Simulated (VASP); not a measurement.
Set up this calculation in VASP 6.6.1, as the native input.

```
Task                   : single point
Functional             : PBE
Potentials or basis    : VASP PAW PBE potentials, release 64 (W_sv, C)
Cutoff                 : 600 eV
k mesh                 : 4 × 4 × 6
Occupations            : gaussian, width 0.1 eV
Spin                   : no spin polarisation
Dipole correction      : no
Further INCAR settings : ALGO = Normal; EDIFF = 1e-06; NBANDS = 28
```

The structure of W2C3 lies in POSCAR:

```
W2C3
1.0
    2.8497995000     -3.0914612954      0.0000000000
    2.8497995000      3.0914612954      0.0000000000
    0.0000000000      0.0000000000      3.0330433089
W C
2 3
Direct
    0.5000000000      0.0000000000      0.5000000000
    0.0000000000      0.5000000000      0.5000000000
    0.6157342413      0.3842657587      0.0000000000
    0.3842657587      0.6157342413      0.0000000000
    0.0000000000      0.0000000000      0.5000000000
```

The cell was generated, and may not be a known phase.

The input as run:

INCAR

```
  PREC = Accurate
  ENCUT = 600
  EDIFF = 1E-6
  ISMEAR = 0
  SIGMA = 0.1
  LREAL = False
  LASPH = True
  NELM = 120
  ALGO = Normal
  ISIF = 2
  LWAVE = False
  LCHARG = False
  GGA = PE
  NBANDS = 28
  GGA_COMPAT = False
```

KPOINTS

```
regular mesh
0
Gamma
  4 4 6
```

Potentials or basis: VASP PAW PBE potentials, release 64 (W_sv, C).

The run is started by

```bash
$ cat potpaw_PBE.64/W_sv/POTCAR potpaw_PBE.64/C/POTCAR > POTCAR
$ mpirun -np 1 vasp_std > vasp.out
```

Results of the run:

- Pressure: 1.1 GPa
- Largest force: 0.038 eV/Å
- Band gap on the k mesh: zero (bands 20 and 21 overlap by 2.31 eV)

Caveat: the k points lie up to 0.37 Å⁻¹ apart, too coarse for converged energies and pressures of a metal; spin-orbit coupling is left out, which moves the levels of the heavy elements.

Run time: 46 s on 1 thread of Intel(R) Xeon(R) Processor (Emerald Rapids), on a shared host, peak memory 0.2 GiB.
